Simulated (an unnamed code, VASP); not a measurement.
**One calculation of Si3O2, two programs**

```
Si O
1.0
     3.51344    0.00000    0.00000
    -1.75672    3.04273    0.00000
     0.00000    0.00000    5.46634
Si O
3 2
Direct
  0.00000 0.00000 0.00000
  0.33333 0.66667 0.64500
  0.66667 0.33333 0.35500
  0.33333 0.66667 0.24500
  0.66667 0.33333 0.75500
```

Alike in both runs: task single point; functional PBE; k mesh 6 × 6 × 4; occupations gaussian, width 0.1 eV; no spin polarisation.

```csv
,VASP,unnamed code
version,VASP 6.6.1,unnamed code
potentials or method,"VASP PAW PBE potentials, release 64 (Si, O)","scalar-relativistic, plane waves, PAW"
plane-wave cutoff (eV),600,420
valence electrons in the cell,24,24
```

```csv
,VASP,unnamed code,unnamed code less VASP
gap on the k mesh at the Fermi level (eV),none,none,-
pressure (GPa),24.6,24.7,+0.11
"traceless stress, the component that is largest in VASP (GPa)",6.51,6.53,+0.022
rms of the force components (eV/Å),0.725,0.722,-0.0033
```

Atom by atom the forces differ by 0.004 eV/Å (rms over components). A gap of «none» marks a metal or a gap that the smearing closes.

Cost of the runs:

|  | VASP | unnamed code |
| --- | --- | --- |
| wall time | not given | 2 s |
| run on | 1 core | 1 thread |
| processor | Intel Xeon Platinum 8488C (Sapphire Rapids) | Intel Xeon Platinum 8259CL (Skylake/Cascade Lake) |
| launch command | `mpirun -np 1 vasp_std > vasp.out` | `dft run input.yaml --threads 1 --pin off --max-ram 2560MiB --backend cpu --events-out ev --progress --plain --runs-dir out` |

Each run was timed once on a shared host, so it is rough. A run may also have computed things that aren't shown. The unnamed code was a development build. These times show the scale of the cost.
